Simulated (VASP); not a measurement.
# Ni (Fm-3m) in VASP: single point with PBE

Aim: the single point of Ni with PBE.

Everything below comes from runs of VASP 6.6.1. Logs are shortened: lines on timing, memory, paths and dates and some standing lists are left out, and cuts for length are marked.

### 1 The cell of the first run

The structure is cubic, space group Fm-3m (No. 225). Conventional cell: a = 3.513 Å, b = 3.513 Å, c = 3.513 Å, α = 90.00°, β = 90.00°, γ = 90.00°. Ni (site symmetry m-3m) has 12 Ni at 2.48 Å within 3.3 Å.

### 2 Single point, PBE

The input, INCAR:

```
SYSTEM = Ni
ALGO = Normal ; EDIFF = 1E-6
ENCUT = 600 ; GGA = PE
GGA_COMPAT = .False. ; ISIF = 2
ISMEAR = -1 ; LASPH = .True.
LCHARG = .False. ; LREAL = .False.
LWAVE = .False. ; NBANDS = 11
NELM = 120 ; PREC = Accurate
SIGMA = 0.1
```

The input, KPOINTS:

```
k-points
0
Gamma
  4 4 4
  0 0 0
```

The input, POSCAR:

```
Ni
1.0
   -1.7564907485      0.0000000000      1.7564907485
    0.0000000000      1.7564907485      1.7564907485
   -1.7564907485      1.7564907485      0.0000000000
Ni
1
Direct
    0.0000000000      0.0000000000      0.0000000000
```

Potentials or basis: VASP PAW PBE potentials, release 64 (Ni).

The run is started by

```sh
> cat potpaw_PBE.64/Ni/POTCAR > POTCAR
> mpirun -np 1 vasp_std > vasp.out
```

OUTCAR:

```text
SYSTEM = Ni
   EDIFF = 1E-6
   ENCUT = 600
   GGA = PE
   ISIF = 2
   ISMEAR = -1
   LASPH = .True.
   LREAL = .False.
   NELM = 120
   PREC = Accurate

 ion  position               nearest neighbor table
   1  0.000  0.000  0.000-

  LATTYP: Found a face centered cubic cell.
 ALAT       =     3.5129814970

  Lattice vectors:

 A1 = (  -1.7564907485,   0.0000000000,   1.7564907485)
 A2 = (   0.0000000000,   1.7564907485,   1.7564907485)
 A3 = (  -1.7564907485,   1.7564907485,   0.0000000000)

Analysis of symmetry for initial positions (statically):
=====================================================================
 Subroutine PRICEL returns:
 Original cell was already a primitive cell.

 Routine SETGRP: Setting up the symmetry group for a
 face centered cubic supercell.

 Subroutine GETGRP returns: Found 48 space group operations
 (whereof 48 operations were pure point group operations)
 out of a pool of 48 trial point group operations.

The static configuration has the point symmetry O_h .

Analysis of symmetry for dynamics (positions and initial velocities):
=====================================================================
 Subroutine PRICEL returns:
 Original cell was already a primitive cell.

 Routine SETGRP: Setting up the symmetry group for a
 face centered cubic supercell.

 Subroutine GETGRP returns: Found 48 space group operations
 (whereof 48 operations were pure point group operations)
 out of a pool of 48 trial point group operations.

The dynamic configuration has the point symmetry O_h .

 Subroutine INISYM returns: Found 48 space group operations
 (whereof 48 operations are pure point group operations),
 and found     1 'primitive' translations

----------------------------------------------------------------------------------------

                                     Primitive cell

  volume of cell :      10.8385

  direct lattice vectors                    reciprocal lattice vectors
    -1.756490749  0.000000000  1.756490749    -0.284658488 -0.284658488  0.284658488
     0.000000000  1.756490749  1.756490749     0.284658488  0.284658488  0.284658488
    -1.756490749  1.756490749  0.000000000    -0.284658488  0.284658488 -0.284658488

  length of vectors
     2.484053039  2.484053039  2.484053039     0.493042963  0.493042963  0.493042963

  position of ions in fractional coordinates (direct lattice)
     0.000000000  0.000000000  0.000000000

  ion indices of the primitive-cell ions
   primitive index   ion index
                 1           1

----------------------------------------------------------------------------------------

 KPOINTS: k-points

Automatic generation of k-mesh.
 Grid dimensions read from file:
 generate k-points for:    4    4    4

 Generating k-lattice:

  Cartesian coordinates                     Fractional coordinates (reciprocal lattice)
    -0.071164622 -0.071164622  0.071164622     0.250000000  0.000000000  0.000000000
     0.071164622  0.071164622  0.071164622     0.000000000  0.250000000  0.000000000
    -0.071164622  0.071164622 -0.071164622     0.000000000  0.000000000  0.250000000

  Length of vectors
     0.123260741  0.123260741  0.123260741

  Shift w.r.t. Gamma in fractional coordinates (k-lattice)
     0.000000000  0.000000000  0.000000000

 Subroutine IBZKPT returns following result:
 ===========================================

 Found      8 irreducible k-points:

 Following reciprocal coordinates:
            Coordinates               Weight
  0.000000  0.000000  0.000000      1.000000
  0.250000  0.000000  0.000000      8.000000
  0.500000  0.000000  0.000000      4.000000
  0.250000  0.250000  0.000000      6.000000
  0.500000  0.250000  0.000000     24.000000
 -0.250000  0.250000  0.000000     12.000000
  0.500000  0.500000  0.000000      3.000000
 -0.250000  0.500000  0.250000      6.000000
   k-points           NKPTS =      8   k-points in BZ     NKDIM =      8   number of bands    NBANDS=     11
   number of dos      NEDOS =    301   number of ions     NIONS =      1
   total plane-waves  NPLWV =   8000
   dimension x,y,z NGX =    20 NGY =   20 NGZ =   20
   dimension x,y,z NGXF=    40 NGYF=   40 NGZF=   40
   ions per type =               1
   NGX,Y,Z   is equivalent  to a cutoff of  13.39, 13.39, 13.39 a.u.
   NGXF,Y,Z  is equivalent  to a cutoff of  26.77, 26.77, 26.77 a.u.
 SYSTEM =  Ni
   PREC   = accura    normal or accurate (medium, high low for compatibility)
   ISTART =      0    job   : 0-new  1-cont  2-samecut
   ICHARG =      2    charge: 1-file 2-atom 10-const
   ISPIN  =      1    spin polarized calculation?
   LNONCOLLINEAR =      F non collinear calculations
   LSORBIT =      F    spin-orbit coupling
   LASPH  =      T    aspherical Exc in radial PAW
   ENCUT  =  600.0 eV  44.10 Ry    6.64 a.u.   4.96  4.96  4.96*2*pi/ulx,y,z
   NELM   =    120;   NELMIN=  2; NELMDL= -5     # of ELM steps
   EDIFF  = 0.1E-05   stopping-criterion for ELM
   LREAL  =      F    real-space projection
   EDIFFG = 0.1E-04   stopping-criterion for IOM
   NSW    =      0    number of steps for IOM
   IBRION =     -1    ionic relax: 0-MD 1-quasi-New 2-CG
   NFREE  =      0    steps in history (QN), initial steepest desc. (CG)
   ISIF   =      2    stress and relaxation
   ISYM   =      2    0-nonsym 1-usesym 2-fastsym
   POTIM  = 0.5000    time-step for ionic-motion
   TEBEG  =    0.0;   TEEND  =   0.0 temperature during run
   PSTRESS=    0.0 pullay stress
   NELECT =      10.0000    total number of electrons
   NUPDOWN=      -1.0000    fix difference up-down
   EMIN   =  10.00;   EMAX   =-10.00  energy-range for DOS
   EFERMI =   0.00;   METHOD = LEGACY
   ISMEAR =    -1;   SIGMA  =   0.10  broadening in eV -4-tet -1-fermi 0-gaus
   EFERMI_NEDOS =   21; number of points for ismear=-14 and -15
   IALGO  =     38    algorithm
   IMIX   =      4    mixing-type and parameters
     AMIX     =   0.40;   BMIX     =  1.00
     AMIX_MAG =   1.60;   BMIX_MAG =  1.00
  volume/ion in A,a.u.               =      10.84        73.14
  Fermi-wavevector in a.u.,A,eV,Ry     =   1.593745  3.011742 34.559133  2.540025
  Thomas-Fermi vector in A             =   2.691928
   LORBIT       =      0    0 simple, 1 ext, 2 COOP (PROOUT), +10 PAW based schemes
   GGA     = PE    functional components
   LHFCALC =     F    Hartree Fock is set to
   AEXX    =    0.0000 exact exchange contribution
   IVDW    =     0    specifies the selected vdW correction
   LEPSILON=     F    determine dielectric tensor
   LRPA    =     F    only Hartree local field effects (RPA)
 non-spin polarized calculation
  energy-cutoff  :      600.00
  volume of cell :       10.84
 maximum number of plane-waves:       368
   NGX =  9   NGY =  9   NGZ =  9

 number of electron      10.0000009 magnetization

 Free energy of the ion-electron system (eV)
  ---------------------------------------------------
  ext. energy  EPLUGINS =         0.00000000
  ---------------------------------------------------
  free energy    TOTEN  =        -5.52467942 eV

  energy without entropy =       -5.42853310  energy(sigma->0) =       -5.47660626

 E-fermi :   9.2983     XC(G=0): -13.2815

 val. band max:        9.2316764250   @ k =   0.5000   0.2500   0.0000
 cond. band min:       9.3616398111   @ k =   0.5000   0.5000   0.0000
 fundamental gap:      0.1299633861
 Fermi energy:         9.2983066546

 k-point     1 :       0.0000    0.0000    0.0000
  band No.  band energies     occupation
      1       0.3729      2.00000
      2       7.3393      2.00000
      3       7.3393      2.00000
      4       7.3393      2.00000
      5       8.4408      1.99962
      6       8.4408      1.99962
      7      33.1045      0.00000
      8      37.0663      0.00000
      9      37.0663      0.00000
     10      37.0663      0.00000
     11      40.0689      0.00000

 k-point     2 :       0.2500    0.0000    0.0000
  band No.  band energies     occupation
      1       2.6244      2.00000
      2       6.9681      2.00000
      3       7.5431      2.00000
      4       7.5431      2.00000
      5       8.5369      1.99901
      6       8.5369      1.99901
      7      23.9532      0.00000
      8      33.2201      0.00000
      9      34.9567      0.00000
     10      34.9567      0.00000
     11      40.5320      0.00000

 k-point     3 :       0.5000    0.0000    0.0000
  band No.  band energies     occupation
      1       4.7787      2.00000
      2       7.2944      2.00000
      3       7.2944      2.00000
      4       9.0970      1.76424
      5       9.1785      1.53645
      6       9.1785      1.53644
      7      15.3114      0.00000
      8      31.6012      0.00000
      9      34.2080      0.00000
     10      34.2080      0.00000
     11      37.0602      0.00000

 k-point     4 :       0.2500    0.2500    0.0000
  band No.  band energies     occupation
      1       3.2853      2.00000
      2       6.3818      2.00000
      3       7.7954      2.00000
      4       8.1979      1.99997
      5       8.1979      1.99997
      6       8.7970      1.98678
      7      28.7726      0.00000
      8      28.7726      0.00000
      9      29.5552      0.00000
     10      30.3637      0.00000
     11      35.0821      0.00000

 k-point     5 :       0.5000    0.2500    0.0000
  band No.  band energies     occupation
      1       5.5178      2.00000
      2       6.1919      2.00000
      3       7.3174      2.00000
      4       8.1733      1.99997
      5       9.2317      1.32135
      6      11.8390      0.00000
      7      18.0037      0.00000
      8      24.0845      0.00000
      9      27.6785      0.00000
     10      31.3249      0.00000
     11      41.7850      0.00000

 k-point     6 :      -0.2500    0.2500    0.0000
  band No.  band energies     occupation
      1       5.2781      2.00000
      2       6.6444      2.00000
      3       6.9090      2.00000
      4       7.9901      2.00000
      5       8.4148      1.99971
      6      10.6575      0.00000
      7      21.0602      0.00000
      8      22.4281      0.00000
      9      32.4822      0.00000
     10      33.1440      0.00000
     11      41.6746      0.00000

 k-point     7 :       0.5000    0.5000    0.0000
  band No.  band energies     occupation
      1       4.9202      2.00000
      2       5.5041      2.00000
      3       9.1649      1.58295
      4       9.3616      0.69351
      5       9.3616      0.69351
      6      11.8565      0.00000
      7      18.7908      0.00000
      8      24.2910      0.00000
      9      24.2910      0.00000
     10      29.2750      0.00000
     11      32.8127      0.00000

 k-point     8 :      -0.2500    0.5000    0.2500
  band No.  band energies     occupation
      1       5.8276      2.00000
      2       6.6333      2.00000
      3       6.6333      2.00000
      4       8.3628      1.99983
      5       9.3628      0.68843
      6      17.2595      0.00000
      7      17.2595      0.00000
      8      19.4873      0.00000
      9      20.6418      0.00000
     10      39.9890      0.00000
     11      39.9890      0.00000

------------------------ aborting loop because EDIFF is reached ----------------------------------------

  FORCE on cell =-STRESS in cart. coord.  units (eV):
  Direction    XX          YY          ZZ          XY          YZ          ZX
  --------------------------------------------------------------------------------------
  -------------------------------------------------------------------------------------
  Total       -0.1200117     -0.1200117     -0.1200117     -0.0000000      0.0000000      0.0000000
  in kB      -17.7405223    -17.7405223    -17.7405223     -0.0000000      0.0000000      0.0000000
  external PRESSURE =     -17.7405223 kB  Pullay stress =       0.0000000 kB

 VOLUME and BASIS-vectors are now :
 -----------------------------------------------------------------------------
  energy-cutoff  :      600.00
  volume of cell :       10.84
      direct lattice vectors                 reciprocal lattice vectors
    -1.756490749  0.000000000  1.756490749    -0.284658488 -0.284658488  0.284658488
     0.000000000  1.756490749  1.756490749     0.284658488  0.284658488  0.284658488
    -1.756490749  1.756490749  0.000000000    -0.284658488  0.284658488 -0.284658488

 POSITION                                       TOTAL-FORCE (eV/Angst)
 -----------------------------------------------------------------------------------
      0.00000      0.00000      0.00000        -0.000000      0.000000     -0.000000
 -----------------------------------------------------------------------------------
    total drift:                               -0.000000      0.000000      0.000000

  FREE ENERGIE OF THE ION-ELECTRON SYSTEM (eV)
  ---------------------------------------------------
  free  energy   TOTEN  =        -5.5246794240 eV

  energy  without entropy=       -5.4285331039  energy(sigma->0) =       -5.47660626
```

It took 3.2 s on 1 thread of Intel Xeon Platinum 8488C (Sapphire Rapids), shared host; peak memory 0.12 GiB.

What came out:

* Free energy: -5.5247 eV
* Pressure: -1.8 GPa
* Band gap on the k mesh: zero (band 5 reaches 9.36 eV, above the bottom of band 6 at 8.44 eV)

Caveat: the k points lie up to 0.77 Å⁻¹ apart; the run has no spin polarisation. Spin polarisation is off, so any magnetic state and its effect on volume and gap are missing.
